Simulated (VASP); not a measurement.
# BaF2 (Fm-3m) in VASP: single point with PBEsol

Aim: the single point of BaF2 with PBEsol.

All numbers are computed with VASP 6.6.1; they aren't measurements. Logs are shortened: lines on timing, memory, paths and dates and some standing lists are left out, and cuts for length are marked.

### 1 The cell of the first run

It takes space group Fm-3m (No. 225, cubic). The conventional cell has a = 6.200 Å, b = 6.200 Å, c = 6.200 Å, α = 90.00°, β = 90.00°, γ = 90.00°. Ba (site symmetry m-3m) has 8 F at 2.68 Å within 3.5 Å. Within 3.5 Å of F (site symmetry -43m) lie 4 Ba at 2.68 Å and 6 F at 3.10 Å.

### 2 Single point, PBEsol

The input, INCAR:

```
PREC = Accurate ; ENCUT = 1350
EDIFF = 1E-6 ; ISMEAR = -1
SIGMA = 0.0272 ; LREAL = F
LASPH = T ; NELM = 120
ALGO = Normal ; ISIF = 2
LWAVE = F ; LCHARG = F
GGA = PS ; NBANDS = 19
GGA_COMPAT = F
```

The input, KPOINTS:

```
Automatic mesh
0
Gamma
  6 6 6
```

The input, POSCAR:

```
BaF2
1.0
    0.0000000000      3.1000500000      3.1000500000
    3.1000500000      0.0000000000      3.1000500000
    3.1000500000      3.1000500000      0.0000000000
Ba F
1 2
Direct
    0.0000000000      0.0000000000      0.0000000000
    0.2500000000      0.2500000000      0.2500000000
    0.7500000000      0.7500000000      0.7500000000
```

Potentials or basis: VASP PAW PBE potentials, release 64 (Ba_sv, F_h).

On the command line:

```sh
$ cat potpaw_PBE.64/Ba_sv/POTCAR potpaw_PBE.64/F_h/POTCAR > POTCAR
$ mpirun -np 1 vasp_std > vasp.out
```

OUTCAR:

```text
PREC = Accurate
   ENCUT = 1350
   EDIFF = 1E-6
   ISMEAR = -1
   LREAL = F
   LASPH = T
   NELM = 120
   ISIF = 2
   GGA = PS

 ion  position               nearest neighbor table
   1  0.000  0.000  0.000-   3 2.68   3 2.68   2 2.68   3 2.68   2 2.68   2 2.68   3 2.68   2 2.68

   2  0.250  0.250  0.250-   1 2.68   1 2.68   1 2.68   1 2.68
   3  0.750  0.750  0.750-   1 2.68   1 2.68   1 2.68   1 2.68

  LATTYP: Found a face centered cubic cell.
 ALAT       =     6.2001000000

  Lattice vectors:

 A1 = (   0.0000000000,   3.1000500000,   3.1000500000)
 A2 = (   3.1000500000,   0.0000000000,   3.1000500000)
 A3 = (   3.1000500000,   3.1000500000,   0.0000000000)

Analysis of symmetry for initial positions (statically):
=====================================================================
 Subroutine PRICEL returns:
 Original cell was already a primitive cell.

 Routine SETGRP: Setting up the symmetry group for a
 face centered cubic supercell.

 Subroutine GETGRP returns: Found 48 space group operations
 (whereof 48 operations were pure point group operations)
 out of a pool of 48 trial point group operations.

The static configuration has the point symmetry O_h .

Analysis of symmetry for dynamics (positions and initial velocities):
=====================================================================
 Subroutine PRICEL returns:
 Original cell was already a primitive cell.

 Routine SETGRP: Setting up the symmetry group for a
 face centered cubic supercell.

 Subroutine GETGRP returns: Found 48 space group operations
 (whereof 48 operations were pure point group operations)
 out of a pool of 48 trial point group operations.

The dynamic configuration has the point symmetry O_h .

 Subroutine INISYM returns: Found 48 space group operations
 (whereof 48 operations are pure point group operations),
 and found     1 'primitive' translations

----------------------------------------------------------------------------------------

                                     Primitive cell

  volume of cell :      59.5849

  direct lattice vectors                    reciprocal lattice vectors
     0.000000000  3.100050000  3.100050000    -0.161287721  0.161287721  0.161287721
     3.100050000  0.000000000  3.100050000     0.161287721 -0.161287721  0.161287721
     3.100050000  3.100050000  0.000000000     0.161287721  0.161287721 -0.161287721

  length of vectors
     4.384132754  4.384132754  4.384132754     0.279358528  0.279358528  0.279358528

  position of ions in fractional coordinates (direct lattice)
     0.000000000  0.000000000  0.000000000
     0.250000000  0.250000000  0.250000000
     0.750000000  0.750000000  0.750000000

  ion indices of the primitive-cell ions
   primitive index   ion index
                 1           1
                 2           2
                 3           3

----------------------------------------------------------------------------------------

 KPOINTS: Automatic mesh

Automatic generation of k-mesh.
 Grid dimensions read from file:
 generate k-points for:    6    6    6

 Generating k-lattice:

  Cartesian coordinates                     Fractional coordinates (reciprocal lattice)
    -0.026881287  0.026881287  0.026881287     0.166666667  0.000000000  0.000000000
     0.026881287 -0.026881287  0.026881287     0.000000000  0.166666667  0.000000000
     0.026881287  0.026881287 -0.026881287     0.000000000  0.000000000  0.166666667

  Length of vectors
     0.046559755  0.046559755  0.046559755

  Shift w.r.t. Gamma in fractional coordinates (k-lattice)
     0.000000000  0.000000000  0.000000000

 Subroutine IBZKPT returns following result:
 ===========================================

 Found     16 irreducible k-points:

 Following reciprocal coordinates:
            Coordinates               Weight
  0.000000  0.000000  0.000000      1.000000
  0.166667  0.000000  0.000000      8.000000
  0.333333  0.000000  0.000000      8.000000
  0.500000  0.000000  0.000000      4.000000
  0.166667  0.166667  0.000000      6.000000
  0.333333  0.166667  0.000000     24.000000
[... 8 lines left out ...]
 -0.333333  0.333333  0.166667     24.000000
 -0.333333  0.500000  0.166667     12.000000
   k-points           NKPTS =     16   k-points in BZ     NKDIM =     16   number of bands    NBANDS=     19
   number of dos      NEDOS =    301   number of ions     NIONS =      3
   total plane-waves  NPLWV = 157464
   dimension x,y,z NGX =    54 NGY =   54 NGZ =   54
   dimension x,y,z NGXF=   108 NGYF=  108 NGZF=  108
   ions per type =               1   2
   NGX,Y,Z   is equivalent  to a cutoff of  20.48, 20.48, 20.48 a.u.
   NGXF,Y,Z  is equivalent  to a cutoff of  40.95, 40.95, 40.95 a.u.
 SYSTEM =  unknown system
   PREC   = accura    normal or accurate (medium, high low for compatibility)
   ISTART =      0    job   : 0-new  1-cont  2-samecut
   ICHARG =      2    charge: 1-file 2-atom 10-const
   ISPIN  =      1    spin polarized calculation?
   LNONCOLLINEAR =      F non collinear calculations
   LSORBIT =      F    spin-orbit coupling
   LASPH  =      T    aspherical Exc in radial PAW
   ENCUT  = 1350.0 eV  99.22 Ry    9.96 a.u.  13.13 13.13 13.13*2*pi/ulx,y,z
   NELM   =    120;   NELMIN=  2; NELMDL= -5     # of ELM steps
   EDIFF  = 0.1E-05   stopping-criterion for ELM
   LREAL  =      F    real-space projection
   EDIFFG = 0.1E-04   stopping-criterion for IOM
   NSW    =      0    number of steps for IOM
   IBRION =     -1    ionic relax: 0-MD 1-quasi-New 2-CG
   NFREE  =      0    steps in history (QN), initial steepest desc. (CG)
   ISIF   =      2    stress and relaxation
   ISYM   =      2    0-nonsym 1-usesym 2-fastsym
   POTIM  = 0.5000    time-step for ionic-motion
   TEBEG  =    0.0;   TEEND  =   0.0 temperature during run
   PSTRESS=    0.0 pullay stress
   NELECT =      24.0000    total number of electrons
   NUPDOWN=      -1.0000    fix difference up-down
   EMIN   =  10.00;   EMAX   =-10.00  energy-range for DOS
   EFERMI =   0.00;   METHOD = LEGACY
   ISMEAR =    -1;   SIGMA  =   0.03  broadening in eV -4-tet -1-fermi 0-gaus
   EFERMI_NEDOS =   21; number of points for ismear=-14 and -15
   IALGO  =     38    algorithm
   IMIX   =      4    mixing-type and parameters
     AMIX     =   0.40;   BMIX     =  1.00
     AMIX_MAG =   1.60;   BMIX_MAG =  1.00
  volume/ion in A,a.u.               =      19.86       134.03
  Fermi-wavevector in a.u.,A,eV,Ry     =   1.209019  2.284715 19.888011  1.461728
  Thomas-Fermi vector in A             =   2.344609
   LORBIT       =      0    0 simple, 1 ext, 2 COOP (PROOUT), +10 PAW based schemes
   GGA     = PS    functional components
   LHFCALC =     F    Hartree Fock is set to
   AEXX    =    0.0000 exact exchange contribution
   IVDW    =     0    specifies the selected vdW correction
   LEPSILON=     F    determine dielectric tensor
   LRPA    =     F    only Hartree local field effects (RPA)
 non-spin polarized calculation
  energy-cutoff  :     1350.00
  volume of cell :       59.58
 maximum number of plane-waves:      6754
 NGX is ok and might be reduce to    54

 number of electron      23.9999998 magnetization

 Free energy of the ion-electron system (eV)
  ---------------------------------------------------
  ext. energy  EPLUGINS =         0.00000000
  ---------------------------------------------------
  free energy    TOTEN  =       -17.65335175 eV

  energy without entropy =      -17.65335175  energy(sigma->0) =      -17.65335175

 E-fermi :  -1.2378     XC(G=0):  -8.9114

 val. band max:       -1.9142042952   @ k =  -0.1667   0.1667   0.0000
 cond. band min:       4.7310591308   @ k =   0.0000   0.0000   0.0000
 fundamental gap:      6.6452634260
 Fermi energy:        -1.2377900780

 k-point     1 :       0.0000    0.0000    0.0000
  band No.  band energies     occupation
      1     -24.9751      2.00000
      2     -20.7079      2.00000
      3     -20.6662      2.00000
      4      -9.8047      2.00000
      5      -9.8047      2.00000
      6      -9.8047      2.00000
[... 11 lines left out ...]
     18       9.4273      0.00000
     19      13.4420      0.00000

 k-point     2 :       0.1667    0.0000    0.0000
  band No.  band energies     occupation
      1     -24.9246      2.00000
      2     -20.7430      2.00000
      3     -20.7216      2.00000
      4      -9.8533      2.00000
      5      -9.8473      2.00000
      6      -9.8473      2.00000
[... 11 lines left out ...]
     18       9.4533      0.00000
     19      12.3893      0.00000

 k-point     3 :       0.3333    0.0000    0.0000
  band No.  band energies     occupation
      1     -24.8182      2.00000
      2     -20.8827      2.00000
      3     -20.7691      2.00000
      4      -9.9352      2.00000
      5      -9.9289      2.00000
      6      -9.9289      2.00000
[... 11 lines left out ...]
     18       9.5474      0.00000
     19      11.4746      0.00000

 k-point     4 :       0.5000    0.0000    0.0000
  band No.  band energies     occupation
      1     -24.7618      2.00000
      2     -20.9588      2.00000
      3     -20.7900      2.00000
      4      -9.9698      2.00000
      5      -9.9681      2.00000
      6      -9.9681      2.00000
[... 11 lines left out ...]
     18       9.6243      0.00000
     19      11.8825      0.00000

 k-point     5 :       0.1667    0.1667    0.0000
  band No.  band energies     occupation
      1     -24.9076      2.00000
      2     -20.7542      2.00000
      3     -20.7404      2.00000
      4      -9.9121      2.00000
      5      -9.9121      2.00000
      6      -9.7672      2.00000
[... 11 lines left out ...]
     18       9.5329      0.00000
     19      13.4727      0.00000

 k-point     6 :       0.3333    0.1667    0.0000
  band No.  band energies     occupation
      1     -24.8189      2.00000
      2     -20.8623      2.00000
      3     -20.7877      2.00000
      4     -10.0036      2.00000
      5     -10.0032      2.00000
      6      -9.7897      2.00000
[... 11 lines left out ...]
     18       9.6974      0.00000
     19      12.1243      0.00000

 k-point     7 :       0.5000    0.1667    0.0000
  band No.  band energies     occupation
      1     -24.7437      2.00000
      2     -20.9479      2.00000
      3     -20.8317      2.00000
      4     -10.0340      2.00000
      5     -10.0307      2.00000
      6      -9.8858      2.00000
[... 11 lines left out ...]
     18      10.0702      0.00000
     19      11.8166      0.00000

 k-point     8 :      -0.3333    0.1667    0.0000
  band No.  band energies     occupation
      1     -24.7627      2.00000
      2     -20.9184      2.00000
      3     -20.8290      2.00000
      4      -9.9821      2.00000
      5      -9.9702      2.00000
      6      -9.9617      2.00000
[... 11 lines left out ...]
     18      10.1337      0.00000
     19      11.8407      0.00000

 k-point     9 :      -0.1667    0.1667    0.0000
  band No.  band energies     occupation
      1     -24.8548      2.00000
      2     -20.8101      2.00000
      3     -20.7778      2.00000
      4      -9.9474      2.00000
      5      -9.8915      2.00000
      6      -9.8779      2.00000
[... 11 lines left out ...]
     18       9.7180      0.00000
     19      12.1772      0.00000

 k-point    10 :       0.3333    0.3333    0.0000
  band No.  band energies     occupation
      1     -24.7638      2.00000
      2     -20.9387      2.00000
      3     -20.8043      2.00000
      4     -10.1129      2.00000
      5     -10.1129      2.00000
      6      -9.6839      2.00000
[... 11 lines left out ...]
     18       9.8106      0.00000
     19      13.3206      0.00000

 k-point    11 :       0.5000    0.3333    0.0000
  band No.  band energies     occupation
      1     -24.7062      2.00000
      2     -20.9898      2.00000
      3     -20.8512      2.00000
      4     -10.1528      2.00000
      5     -10.1502      2.00000
      6      -9.7204      2.00000
[... 11 lines left out ...]
     18      10.9427      0.00000
     19      12.3021      0.00000

 k-point    12 :      -0.3333    0.3333    0.0000
  band No.  band energies     occupation
      1     -24.7058      2.00000
      2     -20.9427      2.00000
      3     -20.9009      2.00000
      4     -10.0919      2.00000
      5     -10.0814      2.00000
      6      -9.8569      2.00000
[... 11 lines left out ...]
     18      11.3199      0.00000
     19      12.6112      0.00000

 k-point    13 :       0.5000    0.5000    0.0000
  band No.  band energies     occupation
      1     -24.6867      2.00000
      2     -21.0360      2.00000
      3     -20.8358      2.00000
      4     -10.2073      2.00000
      5     -10.2073      2.00000
      6      -9.6379      2.00000
[... 11 lines left out ...]
     18      10.8812      0.00000
     19      12.9775      0.00000

 k-point    14 :       0.5000    0.3333    0.1667
  band No.  band energies     occupation
      1     -24.7444      2.00000
      2     -20.9265      2.00000
      3     -20.8512      2.00000
      4     -10.1111      2.00000
      5     -10.0238      2.00000
      6      -9.8184      2.00000
[... 11 lines left out ...]
     18      10.4517      0.00000
     19      12.4398      0.00000

 k-point    15 :      -0.3333    0.3333    0.1667
  band No.  band energies     occupation
      1     -24.7058      2.00000
      2     -20.9430      2.00000
      3     -20.9005      2.00000
      4     -10.1630      2.00000
      5      -9.9336      2.00000
      6      -9.9336      2.00000
[... 11 lines left out ...]
     18      11.4220      0.00000
     19      11.9872      0.00000

 k-point    16 :      -0.3333    0.5000    0.1667
  band No.  band energies     occupation
      1     -24.6866      2.00000
      2     -20.9873      2.00000
      3     -20.8873      2.00000
      4     -10.2203      2.00000
      5     -10.0642      2.00000
      6      -9.7795      2.00000
[... 11 lines left out ...]
     18      12.4412      0.00000
     19      12.6386      0.00000

------------------------ aborting loop because EDIFF is reached ----------------------------------------

  FORCE on cell =-STRESS in cart. coord.  units (eV):
  Direction    XX          YY          ZZ          XY          YZ          ZX
  --------------------------------------------------------------------------------------
  -------------------------------------------------------------------------------------
  Total       -0.2707684     -0.2707684     -0.2707684     -0.0000000      0.0000000      0.0000000
  in kB       -7.2806896     -7.2806896     -7.2806896     -0.0000000      0.0000000      0.0000000
  external PRESSURE =      -7.2806896 kB  Pullay stress =       0.0000000 kB

 VOLUME and BASIS-vectors are now :
 -----------------------------------------------------------------------------
  energy-cutoff  :     1350.00
  volume of cell :       59.58
      direct lattice vectors                 reciprocal lattice vectors
     0.000000000  3.100050000  3.100050000    -0.161287721  0.161287721  0.161287721
     3.100050000  0.000000000  3.100050000     0.161287721 -0.161287721  0.161287721
     3.100050000  3.100050000  0.000000000     0.161287721  0.161287721 -0.161287721

 POSITION                                       TOTAL-FORCE (eV/Angst)
 -----------------------------------------------------------------------------------
      0.00000      0.00000      0.00000        -0.000000     -0.000000     -0.000000
      1.55002      1.55002      1.55002        -0.000000     -0.000000     -0.000000
      4.65008      4.65008      4.65008         0.000000      0.000000      0.000000
 -----------------------------------------------------------------------------------
    total drift:                                0.000000      0.000000      0.000000

  FREE ENERGIE OF THE ION-ELECTRON SYSTEM (eV)
  ---------------------------------------------------
  free  energy   TOTEN  =       -17.6533517520 eV

  energy  without entropy=      -17.6533517520  energy(sigma->0) =      -17.65335175
```

It took 81 s on 1 thread of AMD EPYC 7R13 (Zen 3), shared host; peak memory 0.39 GiB.

Results:

```yaml
Free_energy: -17.6534 eV
Pressure: -0.7 GPa
Band_gap_on_the_k_mesh: 6.65 eV (least direct gap 6.71 eV)
```

Levels at points of the mesh, in eV from the valence-band top:
| k point | band 8 | band 9 | band 10 | band 11 | band 12 | band 13 | band 14 | band 15 | band 16 | band 17 |
| --- | --- | --- | --- | --- | --- | --- | --- | --- | --- | --- |
| (0.00, 0.00, 0.00) | -1.51 | -1.51 | -0.07 | -0.07 | -0.07 | 6.65 | 9.13 | 9.13 | 11.34 | 11.34 |
| (0.50, 0.00, 0.00) | -1.10 | -0.67 | -0.34 | -0.16 | -0.16 | 9.02 | 9.13 | 9.13 | 9.70 | 11.54 |
| (0.50, 0.50, 0.00) | -0.35 | -0.35 | -0.32 | -0.32 | -0.12 | 7.19 | 8.92 | 10.65 | 11.92 | 11.92 |

Caveat: the PAW data sets were made with another functional, which shifts forces and pressure a little; spin-orbit coupling is left out, which moves the levels of the heavy elements.
